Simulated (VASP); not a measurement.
# H2Se in VASP: notebook

H2Se is run at these levels: PBE; tasks: single point.

Program: VASP 6.6.1. These are calculated values, not measurements. Logs are shortened: lines on timing, memory, paths and dates and some standing lists are left out, and cuts for length are marked.

## 1. The cell of the first run

The cell holds a slab with vacuum, 3 atoms: a = 3.462 Å, b = 3.462 Å, c = 17.413 Å, α = 90.00°, β = 90.00°, γ = 120.00°.

## 2. Single point, PBE

File INCAR:

```
SYSTEM = H2Se
ALGO = Normal ; DIPOL = 0.5 0.5 0.500
EDIFF = 1E-6 ; ENCUT = 400
GGA = PE ; GGA_COMPAT = .False.
IDIPOL = 3 ; ISIF = 2
ISMEAR = -1 ; LASPH = .True.
LCHARG = .False. ; LDIPOL = .True.
LREAL = .False. ; LWAVE = .False.
NBANDS = 11 ; NELM = 120
NELMDL = -8 ; PREC = Accurate
SIGMA = 0.02
```

File KPOINTS:

```
k-points
0
Gamma
  10 10 1
  0 0 0
```

File POSCAR:

```
H2Se
1.0
    3.4621549415      0.0000000000      0.0000000000
   -1.7310774708      2.9983141312      0.0000000000
    0.0000000000      0.0000000000     17.4134000000
H Se
2 1
Direct
    0.6666666665      0.8333333335      0.4594157706
    0.3333333335      0.1666666665      0.5405842294
    0.9999999995      0.5000000005      0.4999999998
```

Potentials or basis: VASP PAW PBE potentials, release 64 (H, Se).

The run is started by

```console
$ cat potpaw_PBE.64/H/POTCAR potpaw_PBE.64/Se/POTCAR > POTCAR
$ mpirun -np 1 vasp_std > vasp.out
```

OUTCAR:

```text
SYSTEM = H2Se
   EDIFF = 1E-6
   ENCUT = 400
   GGA = PE
   ISIF = 2
   ISMEAR = -1
   LASPH = .True.
   LREAL = .False.
   NELM = 120
   NELMDL = -8
   PREC = Accurate

 ion  position               nearest neighbor table
   1  0.667  0.833  0.459-
   2  0.333  0.167  0.541-
   3  1.000  0.500  0.500-

  LATTYP: Found a hexagonal cell.
 ALAT       =     3.4621549415
 C/A-ratio  =     5.0296420276

  Lattice vectors:

 A1 = (   3.4621549415,   0.0000000000,   0.0000000000)
 A2 = (  -1.7310774708,   2.9983141312,   0.0000000000)
 A3 = (   0.0000000000,   0.0000000000,  17.4134000000)

Analysis of symmetry for initial positions (statically):
=====================================================================
 Subroutine PRICEL returns:
 Original cell was already a primitive cell.

 Routine SETGRP: Setting up the symmetry group for a
 hexagonal supercell.

 Subroutine GETGRP returns: Found 12 space group operations
 (whereof  4 operations were pure point group operations)
 out of a pool of 24 trial point group operations.

The static configuration has the point symmetry C_2h.
 The point group associated with its full space group is D_3d.

Analysis of symmetry for dynamics (positions and initial velocities):
=====================================================================
 Subroutine PRICEL returns:
 Original cell was already a primitive cell.

 Routine SETGRP: Setting up the symmetry group for a
 hexagonal supercell.

 Subroutine GETGRP returns: Found 12 space group operations
 (whereof  4 operations were pure point group operations)
 out of a pool of 24 trial point group operations.

The dynamic configuration has the point symmetry C_2h.
 The point group associated with its full space group is D_3d.

 Subroutine INISYM returns: Found 12 space group operations
 (whereof  4 operations are pure point group operations),
 and found     1 'primitive' translations

----------------------------------------------------------------------------------------

                                     Primitive cell

  volume of cell :     180.7620

  direct lattice vectors                    reciprocal lattice vectors
     3.462154942  0.000000000  0.000000000     0.288837449  0.166760379  0.000000000
    -1.731077471  2.998314131  0.000000000     0.000000000  0.333520757  0.000000000
     0.000000000  0.000000000 17.413400000     0.000000000  0.000000000  0.057427039

  length of vectors
     3.462154942  3.462154942 17.413400000     0.333520757  0.333520757  0.057427039

  position of ions in fractional coordinates (direct lattice)
     0.666666666  0.833333334  0.459415771
     0.333333334  0.166666666  0.540584229
     0.999999999  0.500000001  0.500000000

  ion indices of the primitive-cell ions
   primitive index   ion index
                 1           1
                 2           2
                 3           3

----------------------------------------------------------------------------------------

 KPOINTS: k-points

Automatic generation of k-mesh.
 Grid dimensions read from file:
 generate k-points for:   10   10    1

 Generating k-lattice:

  Cartesian coordinates                     Fractional coordinates (reciprocal lattice)
     0.028883745  0.016676038  0.000000000     0.100000000  0.000000000  0.000000000
     0.000000000  0.033352076  0.000000000     0.000000000  0.100000000  0.000000000
     0.000000000  0.000000000  0.057427039     0.000000000  0.000000000  1.000000000

  Length of vectors
     0.033352076  0.033352076  0.057427039

  Shift w.r.t. Gamma in fractional coordinates (k-lattice)
     0.000000000  0.000000000  0.000000000

 Subroutine IBZKPT returns following result:
 ===========================================

 Found     14 irreducible k-points:

 Following reciprocal coordinates:
            Coordinates               Weight
  0.000000  0.000000  0.000000      1.000000
  0.100000  0.000000  0.000000      6.000000
  0.200000  0.000000  0.000000      6.000000
  0.300000  0.000000  0.000000      6.000000
  0.400000  0.000000  0.000000      6.000000
  0.500000  0.000000  0.000000      3.000000
  0.100000  0.100000  0.000000      6.000000
  0.200000  0.100000  0.000000     12.000000
  0.300000  0.100000  0.000000     12.000000
  0.400000  0.100000  0.000000     12.000000
  0.200000  0.200000  0.000000      6.000000
  0.300000  0.200000  0.000000     12.000000
  0.400000  0.200000  0.000000      6.000000
  0.300000  0.300000  0.000000      6.000000
   k-points           NKPTS =     14   k-points in BZ     NKDIM =     14   number of bands    NBANDS=     11
   number of dos      NEDOS =    301   number of ions     NIONS =      3
   total plane-waves  NPLWV =  69120
   dimension x,y,z NGX =    24 NGY =   24 NGZ =  120
   dimension x,y,z NGXF=    48 NGYF=   48 NGZF=  240
   ions per type =               2   1
   NGX,Y,Z   is equivalent  to a cutoff of  11.52, 11.52, 11.46 a.u.
   NGXF,Y,Z  is equivalent  to a cutoff of  23.05, 23.05, 22.91 a.u.
 SYSTEM =  H2Se
   PREC   = accura    normal or accurate (medium, high low for compatibility)
   ISTART =      0    job   : 0-new  1-cont  2-samecut
   ICHARG =      2    charge: 1-file 2-atom 10-const
   ISPIN  =      1    spin polarized calculation?
   LNONCOLLINEAR =      F non collinear calculations
   LSORBIT =      F    spin-orbit coupling
   LASPH  =      T    aspherical Exc in radial PAW
   ENCUT  =  400.0 eV  29.40 Ry    5.42 a.u.   5.65  5.65 28.40*2*pi/ulx,y,z
   NELM   =    120;   NELMIN=  2; NELMDL= -8     # of ELM steps
   EDIFF  = 0.1E-05   stopping-criterion for ELM
   LREAL  =      F    real-space projection
   EDIFFG = 0.1E-04   stopping-criterion for IOM
   NSW    =      0    number of steps for IOM
   IBRION =     -1    ionic relax: 0-MD 1-quasi-New 2-CG
   NFREE  =      0    steps in history (QN), initial steepest desc. (CG)
   ISIF   =      2    stress and relaxation
   ISYM   =      2    0-nonsym 1-usesym 2-fastsym
   POTIM  = 0.5000    time-step for ionic-motion
   TEBEG  =    0.0;   TEEND  =   0.0 temperature during run
   PSTRESS=    0.0 pullay stress
   NELECT =       8.0000    total number of electrons
   NUPDOWN=      -1.0000    fix difference up-down
   EMIN   =  10.00;   EMAX   =-10.00  energy-range for DOS
   EFERMI =   0.00;   METHOD = LEGACY
   ISMEAR =    -1;   SIGMA  =   0.02  broadening in eV -4-tet -1-fermi 0-gaus
   EFERMI_NEDOS =   21; number of points for ismear=-14 and -15
   IALGO  =     38    algorithm
   IMIX   =      4    mixing-type and parameters
     AMIX     =   0.40;   BMIX     =  1.00
     AMIX_MAG =   1.60;   BMIX_MAG =  1.00
  volume/ion in A,a.u.               =      60.25       406.61
  Fermi-wavevector in a.u.,A,eV,Ry     =   0.579076  1.094295  4.562432  0.335329
  Thomas-Fermi vector in A             =   1.622638
   LORBIT       =      0    0 simple, 1 ext, 2 COOP (PROOUT), +10 PAW based schemes
   GGA     = PE    functional components
   LHFCALC =     F    Hartree Fock is set to
   AEXX    =    0.0000 exact exchange contribution
   IVDW    =     0    specifies the selected vdW correction
   LEPSILON=     F    determine dielectric tensor
   LRPA    =     F    only Hartree local field effects (RPA)
 non-spin polarized calculation
  energy-cutoff  :      400.00
  volume of cell :      180.76
 maximum number of plane-waves:      3309
 NGX is ok and might be reduce to    24
   NGX = 11   NGY = 11   NGZ = 57

 number of electron       8.0000001 magnetization

 dipolmoment           0.000000      0.000000      0.000000 electrons x Angstroem

 Free energy of the ion-electron system (eV)
  ---------------------------------------------------
  ext. energy  EPLUGINS =         0.00000000
  ---------------------------------------------------
  free energy    TOTEN  =        -8.08528108 eV

  energy without entropy =       -8.08419588  energy(sigma->0) =       -8.08473848

 E-fermi :  -3.8058     XC(G=0):  -2.3903

 val. band max:       -3.8380557874   @ k =   0.2000   0.0000   0.0000
 cond. band min:      -3.4611610976   @ k =   0.1000   0.0000   0.0000
 fundamental gap:      0.3768946898
 Fermi energy:        -3.8058377769

 k-point     1 :       0.0000    0.0000    0.0000
  band No.  band energies     occupation
      1     -17.7976      2.00000
      2      -8.0271      2.00000
      3      -3.3003      0.00000
      4      -3.3003      0.00000
      5      -3.2257      0.00000
      6      -0.2869      0.00000
      7       0.4903      0.00000
      8       1.2265      0.00000
      9       1.7011      0.00000
     10       3.0744      0.00000
     11       3.5727      0.00000

 k-point     2 :       0.1000    0.0000    0.0000
  band No.  band energies     occupation
      1     -17.6782      2.00000
      2      -7.9119      2.00000
      3      -5.1543      2.00000
      4      -3.4612      0.00000
      5      -1.6632      0.00000
      6      -0.6996      0.00000
      7       0.7181      0.00000
      8       1.3751      0.00000
      9       1.8742      0.00000
     10       3.2101      0.00000
     11       3.7460      0.00000

 k-point     3 :       0.2000    0.0000    0.0000
  band No.  band energies     occupation
      1     -17.3351      2.00000
      2      -7.6861      2.00000
      3      -6.9040      2.00000
      4      -3.8381      1.66707
      5      -2.1122      0.00000
      6       0.0395      0.00000
      7       1.3971      0.00000
      8       1.8116      0.00000
      9       2.3919      0.00000
     10       3.5665      0.00000
     11       4.2580      0.00000

 k-point     4 :       0.3000    0.0000    0.0000
  band No.  band energies     occupation
      1     -16.8249      2.00000
      2      -8.8596      2.00000
      3      -6.8389      2.00000
      4      -4.2387      2.00000
      5      -3.1978      0.00000
      6       1.0295      0.00000
      7       2.1809      0.00000
      8       2.4992      0.00000
      9       3.2327      0.00000
     10       3.6786      0.00000
     11       5.0035      0.00000

 k-point     5 :       0.4000    0.0000    0.0000
  band No.  band energies     occupation
      1     -16.2956      2.00000
      2     -10.1095      2.00000
      3      -6.0916      2.00000
      4      -4.5247      2.00000
      5      -4.2277      2.00000
      6       1.7321      0.00000
      7       2.2725      0.00000
      8       3.2294      0.00000
      9       4.1856      0.00000
     10       4.3719      0.00000
     11       5.9108      0.00000
[... 71 lines left out ...]
 k-point    11 :       0.2000    0.2000    0.0000
  band No.  band energies     occupation
      1     -16.5531      2.00000
      2      -8.9956      2.00000
      3      -7.4355      2.00000
      4      -5.3508      2.00000
      5      -1.5346      0.00000
      6       0.4655      0.00000
      7       2.4850      0.00000
      8       2.8168      0.00000
      9       3.6987      0.00000
     10       4.2203      0.00000
     11       5.5295      0.00000

 k-point    12 :       0.3000    0.2000    0.0000
  band No.  band energies     occupation
      1     -16.0886      2.00000
      2      -9.8140      2.00000
      3      -7.8440      2.00000
      4      -5.1676      2.00000
      5      -1.8779      0.00000
      6       0.5428      0.00000
      7       3.2739      0.00000
      8       3.4877      0.00000
      9       4.7908      0.00000
     10       4.8676      0.00000
     11       6.0354      0.00000

 k-point    13 :       0.4000    0.2000    0.0000
  band No.  band energies     occupation
      1     -15.8778      2.00000
      2     -10.1662      2.00000
      3      -8.0213      2.00000
      4      -4.9460      2.00000
      5      -2.1595      0.00000
      6       0.5528      0.00000
      7       3.3002      0.00000
      8       4.6942      0.00000
      9       5.0486      0.00000
     10       5.7490      0.00000
     11       6.3057      0.00000

 k-point    14 :       0.3000    0.3000    0.0000
  band No.  band energies     occupation
      1     -15.8098      2.00000
      2      -9.7281      2.00000
      3      -8.9068      2.00000
      4      -4.8643      2.00000
      5      -1.3356      0.00000
      6      -0.3541      0.00000
      7       4.3349      0.00000
      8       4.5828      0.00000
      9       5.5435      0.00000
     10       6.0382      0.00000
     11       6.0766      0.00000

------------------------ aborting loop because EDIFF is reached ----------------------------------------

 vacuum level on the upper side and lower side of the slab       (xc-potential included)        -0.116        -0.116

  FORCE on cell =-STRESS in cart. coord.  units (eV):
  Direction    XX          YY          ZZ          XY          YZ          ZX
  --------------------------------------------------------------------------------------
  -------------------------------------------------------------------------------------
  Total       -2.7379770     -2.7379770     -0.9458376      0.0000000     -0.0000000      0.0000000
  in kB      -24.2679541    -24.2679541     -8.3833957      0.0000000     -0.0000000      0.0000000
  external PRESSURE =     -18.9731013 kB  Pullay stress =       0.0000000 kB

 VOLUME and BASIS-vectors are now :
 -----------------------------------------------------------------------------
  energy-cutoff  :      400.00
  volume of cell :      180.76
      direct lattice vectors                 reciprocal lattice vectors
     3.462154942  0.000000000  0.000000000     0.288837449  0.166760379  0.000000000
    -1.731077471  2.998314131  0.000000000     0.000000000  0.333520757  0.000000000
     0.000000000  0.000000000 17.413400000     0.000000000  0.000000000  0.057427039

 POSITION                                       TOTAL-FORCE (eV/Angst)
 -----------------------------------------------------------------------------------
      0.86554      2.49860      7.99999         0.000000      0.000000      0.607793
      0.86554      0.49972      9.41341        -0.000000     -0.000000     -0.607793
      2.59662      1.49916      8.70670        -0.000000     -0.000000      0.000000
 -----------------------------------------------------------------------------------
    total drift:                               -0.000000      0.000000      0.000002

  FREE ENERGIE OF THE ION-ELECTRON SYSTEM (eV)
  ---------------------------------------------------
  free  energy   TOTEN  =        -8.0852810779 eV

  energy  without entropy=       -8.0841958832  energy(sigma->0) =       -8.08473848

 vacuum level on the upper side and lower side of the slab         1.334         1.334
```

Wall time 27 s (1 thread of Intel Xeon (Emerald Rapids), shared host); peak memory 0.24 GiB.

Results:

```
Free energy            : -8.0853 eV
Largest force          : 0.608 eV/Å
Band gap on the k mesh : zero (bands 4 and 5 overlap by 1.33 eV)
```

Forces on the atoms (eV/Å):
```
H    0.000  0.000  0.608
H    0.000  0.000 -0.608
Se   0.000  0.000  0.000
```

## 3. Single point, PBE

File INCAR:

```
  PREC = Accurate
  ENCUT = 400
  EDIFF = 1E-6
  ISMEAR = -1
  SIGMA = 0.02
  LREAL = F
  LASPH = T
  NELM = 120
  ALGO = Normal
  ISIF = 2
  LWAVE = F
  LCHARG = F
  LDIPOL = T
  IDIPOL = 3
  DIPOL = 0.5 0.5 0.500
  GGA = PE
  NBANDS = 11
  GGA_COMPAT = F
  NELMDL = -8
```

File KPOINTS:

```
regular mesh
0
Gamma
  10 10 1
```

POSCAR is that of step 2.

Potentials or basis: VASP PAW PBE potentials, release 64 (H, Se).

The run is started by

```console
$ cat potpaw_PBE.64/H/POTCAR potpaw_PBE.64/Se/POTCAR > POTCAR
$ mpirun -np 1 vasp_std > vasp.out
```

It took 30 s on 1 thread of Intel Xeon 8481C, shared host; peak memory 0.24 GiB.

The run converged. Its results:

```
Free energy            : -8.0853 eV
Largest force          : 0.608 eV/Å
Band gap on the k mesh : zero (bands 4 and 5 overlap by 1.33 eV)
```

Forces on the atoms (eV/Å):
```
H    0.000  0.000  0.608
H    0.000  0.000 -0.608
Se   0.000  0.000  0.000
```

Levels at points of the mesh, in eV from the Fermi level:
| k point | band 1 | band 2 | band 3 | band 4 | band 5 | band 6 | band 7 | band 8 |
| --- | --- | --- | --- | --- | --- | --- | --- | --- |
| (0.00, 0.00, 0.00) | -13.99 | -4.22 | 0.51 | 0.51 | 0.58 | 3.52 | 4.30 | 5.03 |
| (0.50, 0.00, 0.00) | -12.24 | -6.80 | -1.45 | -1.34 | -0.82 | 5.65 | 5.98 | 8.01 |

The gap in the log of VASP goes by the Fermi energy; the results here count the filled bands.